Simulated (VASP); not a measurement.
# CdTe (vu.p) in VASP: single point with PBE

Aim: the single point of CdTe (vu.p) with PBE.

All numbers are computed with VASP 6.6.1; they aren't measurements. Logs are shortened: lines on timing, memory, paths and dates and some standing lists are left out, and cuts for length are marked.

### 1 The cell of the first run

The cell holds a repeated cell, 18 atoms: a = 4.680 Å, b = 4.680 Å, c = 34.393 Å, α = 90.00°, β = 90.00°, γ = 120.00°.

### 2 Single point, PBE

Contents of INCAR:

```
PREC = Accurate ; ENCUT = 400
EDIFF = 1E-6 ; ISMEAR = 0
SIGMA = 0.03 ; LREAL = F
LASPH = T ; NELM = 120
ALGO = Normal ; ISIF = 2
LWAVE = F ; LCHARG = F
GGA = PE ; NBANDS = 96
GGA_COMPAT = F
```

Contents of KPOINTS:

```
Automatic mesh
0
Gamma
  9 9 1
```

Contents of POSCAR:

```
CdTe
1.0
    4.6803000189      0.0000000000      0.0000000000
   -2.3401499585      4.0532586614      0.0000000000
    0.0000000000      0.0000000000     34.3930366853
Cd Te
9 9
Direct
    0.0000000000      0.0000000000      0.0000000000
    0.3333330000      0.6666670000      0.1111111308
    0.6666670000      0.3333330000      0.2222222321
    0.0000000000      0.0000000000      0.3333333629
    0.3333330000      0.6666670000      0.4444444938
    0.6666670000      0.3333330000      0.5555556246
    0.0000000000      0.0000000000      0.6666667259
    0.3333330000      0.6666670000      0.7777778567
    0.6666670000      0.3333330000      0.8888889876
    0.0000000000      0.0000000000      0.0833333555
    0.3333330000      0.6666670000      0.1944444568
    0.6666670000      0.3333330000      0.3055555876
    0.0000000000      0.0000000000      0.4166667185
    0.3333330000      0.6666670000      0.5277778493
    0.6666670000      0.3333330000      0.6388889506
    0.0000000000      0.0000000000      0.7500000814
    0.3333330000      0.6666670000      0.8611112123
    0.6666670000      0.3333330000      0.9722223431
```

Potentials or basis: VASP PAW PBE potentials, release 64 (Cd, Te).

Launch:

```sh
> cat potpaw_PBE.64/Cd/POTCAR potpaw_PBE.64/Te/POTCAR > POTCAR
> mpirun -np 1 vasp_std > vasp.out
```

OUTCAR:

```text
PREC = Accurate
   ENCUT = 400
   EDIFF = 1E-6
   ISMEAR = 0
   LREAL = F
   LASPH = T
   NELM = 120
   ISIF = 2
   GGA = PE

 ion  position               nearest neighbor table
   1  0.000  0.000  0.000-  18 2.87  18 2.87  18 2.87  10 2.87
   2  0.333  0.667  0.111-  10 2.87  11 2.87  10 2.87  10 2.87
   3  0.667  0.333  0.222-  11 2.87  11 2.87  12 2.87  11 2.87
   4  0.000  0.000  0.333-  12 2.87  13 2.87  12 2.87  12 2.87
   5  0.333  0.667  0.444-  13 2.87  14 2.87  13 2.87  13 2.87
   6  0.667  0.333  0.556-  14 2.87  14 2.87  15 2.87  14 2.87
[... 10 lines left out ...]
  17  0.333  0.667  0.861-   9 2.87   9 2.87   8 2.87   9 2.87
  18  0.667  0.333  0.972-   1 2.87   1 2.87   1 2.87   9 2.87

  LATTYP: Found a hexagonal cell.
 ALAT       =     4.6803000189
 C/A-ratio  =     7.3484683773

  Lattice vectors:

 A1 = (   4.6803000189,   0.0000000000,   0.0000000000)
 A2 = (  -2.3401499585,   4.0532586614,   0.0000000000)
 A3 = (   0.0000000000,   0.0000000000,  34.3930366853)

Analysis of symmetry for initial positions (statically):
=====================================================================
 Subroutine PRICEL returns following result:

  LATTYP: Found a face centered cubic cell.
 ALAT       =     6.6189418082

  Lattice vectors:

 A1 = (   2.3401476523,  -1.3510848694,   3.8214491977)
 A2 = (  -0.0000023062,   2.7021737920,   3.8214491977)
 A3 = (  -2.3401453461,  -1.3510889226,   3.8214481832)

   9 primitive cells build up your supercell.

 Routine SETGRP: Setting up the symmetry group for a
 hexagonal supercell.

 Subroutine GETGRP returns: Found  6 space group operations
 (whereof  6 operations were pure point group operations)
 out of a pool of 24 trial point group operations.

The static configuration has the point symmetry C_3v.

Analysis of symmetry for dynamics (positions and initial velocities):
=====================================================================
 Subroutine PRICEL returns following result:

  LATTYP: Found a face centered cubic cell.
 ALAT       =     6.6189418082

  Lattice vectors:

 A1 = (   2.3401476523,  -1.3510848694,   3.8214491977)
 A2 = (  -0.0000023062,   2.7021737920,   3.8214491977)
 A3 = (  -2.3401453461,  -1.3510889226,   3.8214481832)

   9 primitive cells build up your supercell.

 Routine SETGRP: Setting up the symmetry group for a
[... 95 lines left out ...]
   EDIFFG = 0.1E-04   stopping-criterion for IOM
   NSW    =      0    number of steps for IOM
   IBRION =     -1    ionic relax: 0-MD 1-quasi-New 2-CG
   NFREE  =      0    steps in history (QN), initial steepest desc. (CG)
   ISIF   =      2    stress and relaxation
   ISYM   =      2    0-nonsym 1-usesym 2-fastsym
   POTIM  = 0.5000    time-step for ionic-motion
   TEBEG  =    0.0;   TEEND  =   0.0 temperature during run
   PSTRESS=    0.0 pullay stress
   NELECT =     162.0000    total number of electrons
   NUPDOWN=      -1.0000    fix difference up-down
   EMIN   =  10.00;   EMAX   =-10.00  energy-range for DOS
   EFERMI =   0.00;   METHOD = LEGACY
   ISMEAR =     0;   SIGMA  =   0.03  broadening in eV -4-tet -1-fermi 0-gaus
   EFERMI_NEDOS =   21; number of points for ismear=-14 and -15
   IALGO  =     38    algorithm
   IMIX   =      4    mixing-type and parameters
     AMIX     =   0.40;   BMIX     =  1.00
     AMIX_MAG =   1.60;   BMIX_MAG =  1.00
  volume/ion in A,a.u.               =      36.25       244.61
  Fermi-wavevector in a.u.,A,eV,Ry     =   1.028956  1.944446 14.405187  1.058751
  Thomas-Fermi vector in A             =   2.162979
   LORBIT       =      0    0 simple, 1 ext, 2 COOP (PROOUT), +10 PAW based schemes
   GGA     = PE    functional components
   LHFCALC =     F    Hartree Fock is set to
   AEXX    =    0.0000 exact exchange contribution
   IVDW    =     0    specifies the selected vdW correction
   LEPSILON=     F    determine dielectric tensor
   LRPA    =     F    only Hartree local field effects (RPA)
 non-spin polarized calculation
 Gauss-broadening in eV      SIGMA  =   0.03
  energy-cutoff  :      400.00
  volume of cell :      652.45
 maximum number of plane-waves:     11951
 NGX is ok and might be reduce to    32
   NGX = 15   NGY = 15   NGZ =113

 number of electron     162.0000008 magnetization

 Free energy of the ion-electron system (eV)
  ---------------------------------------------------
  ext. energy  EPLUGINS =         0.00000000
  ---------------------------------------------------
  free energy    TOTEN  =       -43.29598579 eV

  energy without entropy =      -43.29598579  energy(sigma->0) =      -43.29598579

 E-fermi :   1.9548     XC(G=0):  -8.3076

 val. band max:        1.7945982897   @ k =   0.0000   0.0000   0.0000
 cond. band min:       2.3751029170   @ k =   0.0000   0.0000   0.0000
 fundamental gap:      0.5805046273
 Fermi energy:         1.9548074787

 k-point     1 :       0.0000    0.0000    0.0000
  band No.  band energies     occupation
      1      -9.0381      2.00000
      2      -8.9980      2.00000
      3      -8.9980      2.00000
      4      -8.8964      2.00000
      5      -8.8964      2.00000
      6      -8.7817      2.00000
[... 1141 lines left out ...]
     92       6.6016      0.00000
     93       6.6016      0.00000
 [bands above 93 left out]

------------------------ aborting loop because EDIFF is reached ----------------------------------------

  FORCE on cell =-STRESS in cart. coord.  units (eV):
  Direction    XX          YY          ZZ          XY          YZ          ZX
  --------------------------------------------------------------------------------------
  -------------------------------------------------------------------------------------
  Total       -0.8012593     -0.8012593     -0.8141521     -0.0000000      0.0000000      0.0000000
  in kB       -1.9675923     -1.9675923     -1.9992522     -0.0000000      0.0000000      0.0000000
  external PRESSURE =      -1.9781456 kB  Pullay stress =       0.0000000 kB

 VOLUME and BASIS-vectors are now :
 -----------------------------------------------------------------------------
  energy-cutoff  :      400.00
  volume of cell :      652.45
      direct lattice vectors                 reciprocal lattice vectors
     4.680300019  0.000000000  0.000000000     0.213661517  0.123357533  0.000000000
    -2.340149959  4.053258661  0.000000000     0.000000000  0.246715071  0.000000000
     0.000000000  0.000000000 34.393036685     0.000000000  0.000000000  0.029075653

 POSITION                                       TOTAL-FORCE (eV/Angst)
 -----------------------------------------------------------------------------------
      0.00000      0.00000      0.00000        -0.000000     -0.000000      0.000232
     -0.00000      2.70217      3.82145        -0.000000     -0.000000      0.000232
      2.34015      1.35108      7.64290         0.000000     -0.000000      0.000232
      0.00000      0.00000     11.46435         0.000000     -0.000000      0.000232
     -0.00000      2.70217     15.28580        -0.000000     -0.000000      0.000232
      2.34015      1.35108     19.10724         0.000000     -0.000000      0.000232
[... 10 lines left out ...]
     -0.00000      2.70217     29.61623         0.000000      0.000000     -0.000232
      2.34015      1.35108     33.43768         0.000000      0.000000     -0.000232
 -----------------------------------------------------------------------------------
    total drift:                                0.000004      0.000008      0.000005

  FREE ENERGIE OF THE ION-ELECTRON SYSTEM (eV)
  ---------------------------------------------------
  free  energy   TOTEN  =       -43.2959857931 eV

  energy  without entropy=      -43.2959857931  energy(sigma->0) =      -43.29598579
```

stdout:

```text
POSCAR found type information on POSCAR CdTe
 POSCAR found :  2 types and      18 ions
 scaLAPACK will be used
 -----------------------------------------------------------------------------
|                                                                             |
|                                                                             |
|     You have a (more or less) 'large supercell' and for larger cells it     |
|     might be more efficient to use real-space projection operators.         |
|     Therefore, try LREAL= Auto in the INCAR file.                           |
|     Mind: For very accurate calculation, you might also keep the            |
|     reciprocal projection scheme (i.e. LREAL=.FALSE.).                      |
|                                                                             |
 -----------------------------------------------------------------------------

 LDA part: xc-table for (Slater+PW92), standard interpolation
 POSCAR, INCAR and KPOINTS ok, starting setup
 FFT: planning ... GRIDC
 FFT: planning ... GRID_SOFT
 FFT: planning ... GRID
 WAVECAR not read
 entering main loop
```

Wall time 9.8 min (1 thread of Intel Xeon Platinum 8559C (Emerald Rapids), shared host); peak memory 0.69 GiB.

Results:

```
Free energy            : -43.2960 eV
Pressure               : -0.2 GPa
Band gap on the k mesh : 0.58 eV
```

Caveat: spin-orbit coupling is left out, which moves the levels of the heavy elements.
